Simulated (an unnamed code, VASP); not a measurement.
One calculation of Si2Mo, two programs

File INCAR:

```
  PREC = Accurate
  ENCUT = 520
  EDIFF = 1E-7
  ISMEAR = 0
  SIGMA = 0.01
  LREAL = F
  LASPH = T
  NELM = 60
  ALGO = Normal
  ISIF = 2
  LWAVE = F
  LCHARG = F
  GGA = PE
  IBRION = 2
  NSW = 60
  EDIFFG = -0.01
  KPAR = 4
```

KPOINTS

```
Automatic mesh
0
Gamma
  12 12 6
```

Contents of POSCAR:

```
Si2Mo
1.0
    4.5854715599      0.0000000000      0.0000000000
   -2.2927357800      3.9711348592      0.0000000000
    0.0000000000      0.0000000000      6.5797601000
Si Mo
6 3
Direct
    0.1638729800      0.8361270200      0.8333333300
    0.3277459600      0.1638729800      0.1666666700
    0.8361270200      0.6722540400      0.5000000000
    0.8361270200      0.1638729800      0.8333333300
    0.6722540400      0.8361270200      0.1666666700
    0.1638729800      0.3277459600      0.5000000000
    0.5000000000      0.0000000000      0.5000000000
    0.0000000000      0.5000000000      0.1666666700
    0.5000000000      0.5000000000      0.8333333300
```

Input for the unnamed code:

```yaml
crystal:
  lattice:
    - [4.5854715599, 0.0, 0.0]
    - [-2.29273578, 3.9711348592, 0.0]
    - [0.0, 0.0, 6.5797601]
  atoms:
    - { symbol: Si, position: [0.16387298, 0.83612702, 0.83333333] }
    - { symbol: Si, position: [0.32774596, 0.16387298, 0.16666667] }
    - { symbol: Si, position: [0.83612702, 0.67225404, 0.5] }
    - { symbol: Si, position: [0.83612702, 0.16387298, 0.83333333] }
    - { symbol: Si, position: [0.67225404, 0.83612702, 0.16666667] }
    - { symbol: Si, position: [0.16387298, 0.32774596, 0.5] }
    - { symbol: Mo, position: [0.5, 0.0, 0.5] }
    - { symbol: Mo, position: [0.0, 0.5, 0.16666667] }
    - { symbol: Mo, position: [0.5, 0.5, 0.83333333] }
basis:
  ecutwfc: 420
kpoints:
  mp_grid: { grid: [12, 12, 6] }
hamiltonian:
  xc: pbe
scf:
  occupations: { method: gaussian, width: 0.01 }
output:
  forces: true
  stress: true
  eigenvalues: true
  write_density: true
  write_potential: true
  elf: true
  volumetric_format: npy
relax:
  adjacent_minimum: "off"
  f_tol: 0.01
  max_steps: 40
```

Alike in both runs: task relaxation of the atoms; functional PBE; k mesh 12 × 12 × 6; occupations gaussian, width 0.01 eV; no spin polarisation.

|  | VASP | unnamed code |
| --- | --- | --- |
| version | VASP 6.6.1 | unnamed code |
| potentials or method | VASP PAW PBE potentials, release 64 (Si, Mo_sv) | scalar-relativistic, plane waves, PAW |
| plane-wave cutoff (eV) | 520 | 420 |
| valence electrons in the cell | 66 | 66 |

|  | VASP | unnamed code | unnamed code less VASP |
| --- | --- | --- | --- |
| gap on the k mesh at the Fermi level, each at its own relaxed structure (eV) | 0.05 | 0.05 | +0.003 |

The unnamed code's warnings: stress scf threshold loose.

Noted on VASP's run: the relaxation stopped at its first step, so nothing moved.

Cost of the runs:

|  | unnamed code | VASP |
| --- | --- | --- |
| wall time | 38 s | not given |
| run on | 2 threads | 4 cores (one MPI rank each) |
| processor | Arm Neoverse V2 | Intel Xeon Platinum 8488C (Sapphire Rapids) |
| launch command | `dft run input.yaml --threads 2 --pin off --max-ram 5120MiB --backend cpu --events-out ev --progress --plain --runs-dir out` | `mpirun -np 4 vasp_std > vasp.out` |

Each time is that of a single run on a host shared with other jobs, which can slow it. The unnamed code's time covers its whole relaxation, of 2 steps. The unnamed code was a development build. These times show the scale of the cost.
